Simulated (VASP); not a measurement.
A run of VASP 6.6.1 is set up as follows.

Contents of POSCAR:

```
SiC
1.0
    3.0950000000      0.0000000000      0.0000000000
   -1.5475000000      2.6803486247      0.0000000000
    0.0000000000      0.0000000000     15.1700000000
Si C
6 6
Direct
    0.6666666667      0.3333333333      0.4583000000
    0.3333333333      0.6666666667      0.9583000000
    0.6666666667      0.3333333333      0.7917000000
    0.3333333333      0.6666666667      0.2917000000
    0.0000000000      0.0000000000      0.6250000000
    0.0000000000      0.0000000000      0.1250000000
    0.6666666667      0.3333333333      0.3333000000
    0.3333333333      0.6666666667      0.8333000000
    0.6666666667      0.3333333333      0.6667000000
    0.3333333333      0.6666666667      0.1667000000
    0.0000000000      0.0000000000      0.5000000000
    0.0000000000      0.0000000000      0.0000000000
```

The input INCAR.step1:

```
SYSTEM = SiC
  PREC = Accurate
  ENCUT = 520
  ISMEAR = -1
  SIGMA = 0.05
  LREAL = .False.
  LASPH = .True.
  NELM = 80
  NBANDS = 36
  GGA = PE
  ALGO = Normal
  EDIFF = 1E-4
  LWAVE = .True.
  LCHARG = .False.
```

The input INCAR.step2:

```
SYSTEM = SiC
  PREC = Accurate
  ENCUT = 520
  EDIFF = 1E-6
  ISMEAR = -1
  SIGMA = 0.05
  LREAL = .False.
  LASPH = .True.
  NELM = 80
  ALGO = Normal
  ISIF = 2
  LWAVE = .False.
  LCHARG = .True.
  METAGGA = R2SCAN
  LMIXTAU = .True.
  LELF = .True.
  LVHAR = .True.
  NBANDS = 36
  ISTART = 1
```

KPOINTS

```
Automatic mesh
0
Gamma
  10 10 2
  0 0 0
```

Potentials or basis: VASP PAW PBE potentials, release 64 (Si, C).

Command:

```bash
$ cat potpaw_PBE.64/Si/POTCAR potpaw_PBE.64/C/POTCAR > POTCAR
$ cp INCAR.step1 INCAR
$ mpirun -np 1 vasp_std > vasp.out
$ cp INCAR.step2 INCAR
$ mpirun -np 1 vasp_std > vasp.out
```

What does it give for the pressure?

-3.5 GPa.

What does it give for the largest force?

0.149 eV/Å.

Stress tensor (GPa, compression positive):
```
-3.75  0.00  0.00
 0.00 -3.75  0.00
 0.00  0.00 -2.89
```

Caveat: the cell stands under tension; the PAW data sets were made with another functional, which shifts forces and pressure a little.

Time and hardware: the r2SCAN single point behind this (12 atoms in its input) needed 8 min on one MPI rank of Intel Xeon Platinum 8488C (Sapphire Rapids). The host was shared with other jobs, which can slow a run.
